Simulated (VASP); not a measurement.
A run of VASP 6.6.1:

INCAR

```
SYSTEM = BN
PREC = Accurate ; ENCUT = 600
EDIFF = 1E-6 ; ISMEAR = 0
SIGMA = 0.05 ; LREAL = .False.
LASPH = .True. ; NELM = 120
ALGO = Normal ; ISIF = 2
LWAVE = .False. ; LCHARG = .True.
GGA = CA ; LELF = .True.
LVHAR = .True. ; NBANDS = 16
GGA_COMPAT = .False.
```

File KPOINTS:

```
Automatic mesh
0
Gamma
  12 12 4
  0 0 0
```

The input POSCAR:

```
BN
1.0
    2.6917910821      0.0000000000      0.0000000000
   -1.3458955411      2.3311594588      0.0000000000
    0.0000000000      0.0000000000      6.6612000000
B N
2 2
Direct
    0.3333333333      0.6666666667      0.2500000000
    0.6666666667      0.3333333333      0.7500000000
    0.3333333333      0.6666666667      0.7500000000
    0.6666666667      0.3333333333      0.2500000000
```

Potentials or basis: VASP PAW LDA potentials, release 64 (B, N).

Run with:

```console
$ cat potpaw_LDA.64/B/POTCAR potpaw_LDA.64/N/POTCAR > POTCAR
$ mpirun -np 1 vasp_std > vasp.out
```

Hardware: 1 thread of Intel Xeon 8481C, on a shared host.

Question: How long does it take, and how much memory?

Answer: It took 31 s on 1 thread of Intel Xeon 8481C (shared host), peak memory 0.17 GiB. Counts: scf iterations 13, k points 57.
